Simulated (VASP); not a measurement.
Here is a VASP 6.6.1 calculation.

Contents of INCAR:

```
SYSTEM = Y
  ALGO = Normal
  EDIFF = 1E-7
  ENCUT = 520
  GGA = PS
  ISIF = 2
  ISMEAR = -1
  LASPH = .True.
  LCHARG = .False.
  LREAL = .False.
  LWAVE = .False.
  NBANDS = 18
  NELM = 80
  PREC = Accurate
  SIGMA = 0.02
```

File KPOINTS:

```
k-points
0
Gamma
  7 7 4
  0 0 0
```

The input POSCAR:

```
Y
1.0
    3.6116004797      0.0000000000      0.0000000000
   -1.8058002398      3.1277377637      0.0000000000
    0.0000000000      0.0000000000      5.5767570148
Y
2
Direct
    0.3333333333      0.6666666667      0.2500000000
    0.6666666667      0.3333333333      0.7500000000
```

Potentials or basis: VASP PAW PBE potentials, release 64 (Y_sv).

Launch:

```sh
$ cat potpaw_PBE.64/Y_sv/POTCAR > POTCAR
$ mpirun -np 1 vasp_std > vasp.out
```

**Question.** What does it give for the band gap on the k mesh?

**Answer.** Zero (bands 11 and 12 overlap by 1.63 eV).

**Question.** Predict the pressure.

**Answer.** -0.1 GPa.

Caveat: the PAW data sets were made with another functional, which shifts forces and pressure a little.

The PBEsol single point behind this (2 atoms in its input) took 1.8 min (wall time) on one MPI rank of Intel Xeon 8259CL. The host was shared with other jobs, which can slow a run.
